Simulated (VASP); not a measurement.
# Nb (Fm-3m) in VASP: notebook

Runs on Nb. Level: LDA. Tasks: single point.

Program: VASP 6.6.1. These are calculated values, not measurements. Logs are shortened: lines on timing, memory, paths and dates and some standing lists are left out, and cuts for length are marked.

## (1) The cell of the first run

The structure is cubic, space group Fm-3m (No. 225). The conventional cell has a = 4.230 Å, b = 4.230 Å, c = 4.230 Å, α = 90.00°, β = 90.00°, γ = 90.00°. Within 3.9 Å of Nb (site symmetry m-3m) lie 12 Nb at 2.99 Å.

This isn't the form of Nb at room conditions, which is bcc.

## (2) Single point, LDA, collinear spin

File INCAR:

```
PREC     = Accurate       # precision mode
ENCUT    = 500            # plane-wave cutoff, eV
EDIFF    = 1E-6           # SCF threshold, eV
ISMEAR   = -1             # smearing method
SIGMA    = 0.05           # smearing width, eV
LREAL    = False          # projectors in reciprocal space
LASPH    = True           # aspherical terms in the spheres
NELM     = 200            # most SCF steps
ALGO     = Normal         # electronic algorithm
ISIF     = 2              # what is computed and relaxed
LWAVE    = False          # write WAVECAR
LCHARG   = False          # write CHGCAR
ISPIN    = 2              # spin polarisation
MAGMOM   = 0.75           # initial moments
LORBIT   = 11             # projections on sites
NUPDOWN  = 0.75           # fixed moment
LMAXMIX  = 4              # l up to which the mixer works
GGA      = CA             # functional
NBANDS   = 16             # bands
GGA_COMPAT= False
```

File KPOINTS:

```
Automatic mesh
0
Gamma
  13 13 13
```

File POSCAR:

```
Nb
1.0
    0.0000000000      2.1150000000      2.1150000000
    2.1150000000      0.0000000000      2.1150000000
    2.1150000000      2.1150000000      0.0000000000
Nb
1
Direct
    0.0000000000      0.0000000000      0.0000000000
```

Potentials or basis: VASP PAW LDA potentials, release 64 (Nb_sv).

The run is started by

```console
cat potpaw_LDA.64/Nb_sv/POTCAR > POTCAR
mpirun -np 1 vasp_std > vasp.out
```

OUTCAR:

```text
PREC = Accurate
   ENCUT = 500
   EDIFF = 1E-6
   ISMEAR = -1
   LREAL = False
   LASPH = True
   NELM = 200
   ISIF = 2
   ISPIN = 2
   LORBIT = 11
   NUPDOWN = 0.75
   GGA = CA

 ion  position               nearest neighbor table
   1  0.000  0.000  0.000-

  LATTYP: Found a face centered cubic cell.
 ALAT       =     4.2300000000

  Lattice vectors:

 A1 = (   0.0000000000,   2.1150000000,   2.1150000000)
 A2 = (   2.1150000000,   0.0000000000,   2.1150000000)
 A3 = (   2.1150000000,   2.1150000000,   0.0000000000)

Analysis of symmetry for initial positions (statically):
=====================================================================
 Subroutine PRICEL returns:
 Original cell was already a primitive cell.

 Routine SETGRP: Setting up the symmetry group for a
 face centered cubic supercell.

 Subroutine GETGRP returns: Found 48 space group operations
 (whereof 48 operations were pure point group operations)
 out of a pool of 48 trial point group operations.

The static configuration has the point symmetry O_h .

Analysis of symmetry for dynamics (positions and initial velocities):
=====================================================================
 Subroutine PRICEL returns:
 Original cell was already a primitive cell.

 Routine SETGRP: Setting up the symmetry group for a
 face centered cubic supercell.

 Subroutine GETGRP returns: Found 48 space group operations
 (whereof 48 operations were pure point group operations)
 out of a pool of 48 trial point group operations.

The dynamic configuration has the point symmetry O_h .

Analysis of structural, dynamic, and magnetic symmetry:
=====================================================================
 Subroutine PRICEL returns:
 Original cell was already a primitive cell.

 Routine SETGRP: Setting up the symmetry group for a
 face centered cubic supercell.

 Subroutine GETGRP returns: Found 48 space group operations
 (whereof 48 operations were pure point group operations)
 out of a pool of 48 trial point group operations.

The overall configuration has the point symmetry O_h .

 Subroutine INISYM returns: Found 48 space group operations
 (whereof 48 operations are pure point group operations),
 and found     1 'primitive' translations

----------------------------------------------------------------------------------------

                                     Primitive cell

  volume of cell :      18.9217

  direct lattice vectors                    reciprocal lattice vectors
     0.000000000  2.115000000  2.115000000    -0.236406619  0.236406619  0.236406619
     2.115000000  0.000000000  2.115000000     0.236406619 -0.236406619  0.236406619
     2.115000000  2.115000000  0.000000000     0.236406619  0.236406619 -0.236406619

  length of vectors
     2.991061684  2.991061684  2.991061684     0.409468276  0.409468276  0.409468276

  position of ions in fractional coordinates (direct lattice)
     0.000000000  0.000000000  0.000000000

  ion indices of the primitive-cell ions
   primitive index   ion index
                 1           1

----------------------------------------------------------------------------------------

 KPOINTS: Automatic mesh

Automatic generation of k-mesh.
 Grid dimensions read from file:
 generate k-points for:   13   13   13

 Generating k-lattice:

  Cartesian coordinates                     Fractional coordinates (reciprocal lattice)
    -0.018185125  0.018185125  0.018185125     0.076923077  0.000000000  0.000000000
     0.018185125 -0.018185125  0.018185125     0.000000000  0.076923077  0.000000000
     0.018185125  0.018185125 -0.018185125     0.000000000  0.000000000  0.076923077

  Length of vectors
     0.031497560  0.031497560  0.031497560

  Shift w.r.t. Gamma in fractional coordinates (k-lattice)
     0.000000000  0.000000000  0.000000000

 Subroutine IBZKPT returns following result:
 ===========================================

 Found     84 irreducible k-points:

 Following reciprocal coordinates:
            Coordinates               Weight
  0.000000  0.000000  0.000000      1.000000
  0.076923  0.000000  0.000000      8.000000
  0.153846  0.000000  0.000000      8.000000
  0.230769  0.000000  0.000000      8.000000
  0.307692  0.000000  0.000000      8.000000
  0.384615  0.000000  0.000000      8.000000
[... 16 lines left out ...]
  0.384615  0.153846  0.000000     24.000000
  0.461538  0.153846  0.000000     24.000000
 [... further k-points ...]
   k-points           NKPTS =     84   k-points in BZ     NKDIM =     84   number of bands    NBANDS=     16
   number of dos      NEDOS =    301   number of ions     NIONS =      1
   total plane-waves  NPLWV =  13824
   dimension x,y,z NGX =    24 NGY =   24 NGZ =   24
   dimension x,y,z NGXF=    48 NGYF=   48 NGZF=   48
   ions per type =               1
   NGX,Y,Z   is equivalent  to a cutoff of  13.34, 13.34, 13.34 a.u.
   NGXF,Y,Z  is equivalent  to a cutoff of  26.68, 26.68, 26.68 a.u.
 SYSTEM =  unknown system
   PREC   = accura    normal or accurate (medium, high low for compatibility)
   ISTART =      0    job   : 0-new  1-cont  2-samecut
   ICHARG =      2    charge: 1-file 2-atom 10-const
   ISPIN  =      2    spin polarized calculation?
   LNONCOLLINEAR =      F non collinear calculations
   LSORBIT =      F    spin-orbit coupling
   LASPH  =      T    aspherical Exc in radial PAW
   ENCUT  =  500.0 eV  36.75 Ry    6.06 a.u.   5.45  5.45  5.45*2*pi/ulx,y,z
   NELM   =    200;   NELMIN=  2; NELMDL= -5     # of ELM steps
   EDIFF  = 0.1E-05   stopping-criterion for ELM
   LREAL  =      F    real-space projection
   EDIFFG = 0.1E-04   stopping-criterion for IOM
   NSW    =      0    number of steps for IOM
   IBRION =     -1    ionic relax: 0-MD 1-quasi-New 2-CG
   NFREE  =      0    steps in history (QN), initial steepest desc. (CG)
   ISIF   =      2    stress and relaxation
   ISYM   =      2    0-nonsym 1-usesym 2-fastsym
   POTIM  = 0.5000    time-step for ionic-motion
   TEBEG  =    0.0;   TEEND  =   0.0 temperature during run
   PSTRESS=    0.0 pullay stress
   NELECT =      13.0000    total number of electrons
   NUPDOWN=       0.7500    fix difference up-down
   EMIN   =  10.00;   EMAX   =-10.00  energy-range for DOS
   EFERMI =   0.00;   METHOD = LEGACY
   ISMEAR =    -1;   SIGMA  =   0.05  broadening in eV -4-tet -1-fermi 0-gaus
   EFERMI_NEDOS =   21; number of points for ismear=-14 and -15
   IALGO  =     38    algorithm
   IMIX   =      4    mixing-type and parameters
     AMIX     =   0.40;   BMIX     =  1.00
     AMIX_MAG =   1.60;   BMIX_MAG =  1.00
  volume/ion in A,a.u.               =      18.92       127.69
  Fermi-wavevector in a.u.,A,eV,Ry     =   1.444560  2.729823 28.392005  2.086754
  Thomas-Fermi vector in A             =   2.562841
   LORBIT       =     11    0 simple, 1 ext, 2 COOP (PROOUT), +10 PAW based schemes
   GGA     = CA    functional components
   LHFCALC =     F    Hartree Fock is set to
   AEXX    =    0.0000 exact exchange contribution
   IVDW    =     0    specifies the selected vdW correction
   LEPSILON=     F    determine dielectric tensor
   LRPA    =     F    only Hartree local field effects (RPA)
 spin polarized calculation
  energy-cutoff  :      500.00
  volume of cell :       18.92
 maximum number of plane-waves:       531
 NGX is ok and might be reduce to    24

 number of electron      13.0000001 magnetization       0.7500000

 Free energy of the ion-electron system (eV)
  ---------------------------------------------------
  ext. energy  EPLUGINS =         0.00000000
  ---------------------------------------------------
  free energy    TOTEN  =       -10.75130584 eV

  energy without entropy =      -10.73838138  energy(sigma->0) =      -10.74484361

 E-fermi :  10.3949     XC(G=0): -12.4554

 val. band max:       10.9462837101   @ k =   0.1538   0.0769   0.0000
 cond. band min:      10.4224966101   @ k =  -0.3077   0.2308   0.0769
 fundamental gap:     -0.5237871001
 Fermi energy:        10.9567710794

 spin component 1

 k-point     1 :       0.0000    0.0000    0.0000
  band No.  band energies     occupation
      1     -43.9316      1.00000
      2     -19.5047      1.00000
      3     -19.5047      1.00000
      4     -19.5047      1.00000
      5       4.2832      1.00000
      6      10.5643      0.99961
[... 8 lines left out ...]
     15      31.6625      0.00000
     16      39.6663      0.00000

 k-point     2 :       0.0769    0.0000    0.0000
  band No.  band energies     occupation
      1     -43.9207      1.00000
      2     -19.5771      1.00000
      3     -19.5137      1.00000
      4     -19.5137      1.00000
      5       4.5021      1.00000
      6      10.3988      0.99999
[... 8 lines left out ...]
     15      32.7984      0.00000
     16      37.9264      0.00000
[... 387 lines left out ...]
      5       7.1701      1.00000
      6       9.2723      1.00000
[... 8 lines left out ...]
     15      32.8299      0.00000
     16      34.3026      0.00000

 k-point    24 :       0.4615    0.1538    0.0000
  band No.  band energies     occupation
      1     -43.7336      1.00000
      2     -20.5418      1.00000
      3     -19.7924      1.00000
      4     -19.7210      1.00000
      5       7.2830      1.00000
      6       9.4860      1.00000
[... 8 lines left out ...]
     15      33.9539      0.00000
     16      35.8762      0.00000

 [... further k-points ...]

 spin component 2

 k-point     1 :       0.0000    0.0000    0.0000
  band No.  band energies     occupation
      1     -43.6290      1.00000
      2     -19.1785      1.00000
      3     -19.1785      1.00000
      4     -19.1785      1.00000
      5       4.6873      1.00000
      6      10.9792      0.00001
[... 8 lines left out ...]
     15      31.9930      0.00000
     16      40.0555      0.00000

 k-point     2 :       0.0769    0.0000    0.0000
  band No.  band energies     occupation
      1     -43.6182      1.00000
      2     -19.2501      1.00000
      3     -19.1873      1.00000
      4     -19.1873      1.00000
      5       4.9057      1.00000
      6      10.8148      0.00023
[... 8 lines left out ...]
     15      33.1369      0.00000
     16      38.3276      0.00000
[... 387 lines left out ...]
      5       7.5804      1.00000
      6       9.6706      1.00000
[... 8 lines left out ...]
     15      33.2339      0.00000
     16      34.7004      0.00000

 k-point    24 :       0.4615    0.1538    0.0000
  band No.  band energies     occupation
      1     -43.4331      1.00000
      2     -20.2056      1.00000
      3     -19.4631      1.00000
      4     -19.3925      1.00000
      5       7.7041      1.00000
      6       9.8618      0.99998
[... 8 lines left out ...]
     15      34.3435      0.00000
     16      36.2759      0.00000

 [... further k-points ...]
[... 5 lines left out ...]
  --------------------------------------------------------------------------------------
  -------------------------------------------------------------------------------------
  Total       -1.1623439     -1.1623439     -1.1623439      0.0000000     -0.0000000      0.0000000
  in kB      -98.4201672    -98.4201672    -98.4201672      0.0000000     -0.0000000      0.0000000
  external PRESSURE =     -98.4201672 kB  Pullay stress =       0.0000000 kB

 VOLUME and BASIS-vectors are now :
 -----------------------------------------------------------------------------
  energy-cutoff  :      500.00
  volume of cell :       18.92
      direct lattice vectors                 reciprocal lattice vectors
     0.000000000  2.115000000  2.115000000    -0.236406619  0.236406619  0.236406619
     2.115000000  0.000000000  2.115000000     0.236406619 -0.236406619  0.236406619
     2.115000000  2.115000000  0.000000000     0.236406619  0.236406619 -0.236406619

 POSITION                                       TOTAL-FORCE (eV/Angst)
 -----------------------------------------------------------------------------------
      0.00000      0.00000      0.00000         0.000000      0.000000     -0.000000
 -----------------------------------------------------------------------------------
    total drift:                                0.000000      0.000000     -0.000000

  FREE ENERGIE OF THE ION-ELECTRON SYSTEM (eV)
  ---------------------------------------------------
  free  energy   TOTEN  =       -10.7513058422 eV

  energy  without entropy=      -10.7383813838  energy(sigma->0) =      -10.74484361

 total charge

# of ion       s       p       d       tot
------------------------------------------
    1        2.224   5.995   2.452  10.671

 magnetization (x)

# of ion       s       p       d       tot
------------------------------------------
    1        0.011   0.032   0.452   0.495
```

It took 23 s on 1 thread of Intel Xeon (Emerald Rapids), shared host; peak memory 0.16 GiB.

Results:

```
Free energy                                           : -10.7513 eV
Pressure                                              : -9.8 GPa
Net moment                                            : 0.75 μB per cell
Site moments                                          : Nb +0.49 μB
Valence electrons inside the program's atomic spheres : Nb 10.67
```

Caveat: the cell stands under tension; the total moment is fixed, so each spin has its own Fermi level and the state may be an excited one.

## (3) Single point, LDA, collinear spin

File INCAR:

```
PREC = Accurate
ENCUT = 500
EDIFF = 1E-6
ISMEAR = -1
SIGMA = 0.05
LREAL = False
LASPH = True
NELM = 200
ALGO = Normal
ISIF = 2
LWAVE = False
LCHARG = False
ISPIN = 2
MAGMOM = 0.5
LORBIT = 11
NUPDOWN = 0.5
LMAXMIX = 4
GGA = CA
NBANDS = 16
GGA_COMPAT = False
```

File KPOINTS:

```
regular mesh
0
Gamma
  13 13 13
```

POSCAR is that of step 2.

Potentials or basis: VASP PAW LDA potentials, release 64 (Nb_sv).

The run is started by

```console
cat potpaw_LDA.64/Nb_sv/POTCAR > POTCAR
mpirun -np 1 vasp_std > vasp.out
```

Wall time 27 s (1 thread of Intel Xeon (Emerald Rapids), shared host); peak memory 0.16 GiB.

The run converged. Its results:

| Item | Value |
| --- | --- |
| Free energy | -10.8090 eV |
| Pressure | -10.5 GPa |
| Net moment | 0.50 μB per cell |
| Site moments | Nb +0.33 μB |
| Valence electrons inside the program's atomic spheres | Nb 10.66 |

Caveat: the cell stands under tension; the total moment is fixed, so each spin has its own Fermi level and the state may be an excited one.

(Continued in part 2 of 2.)
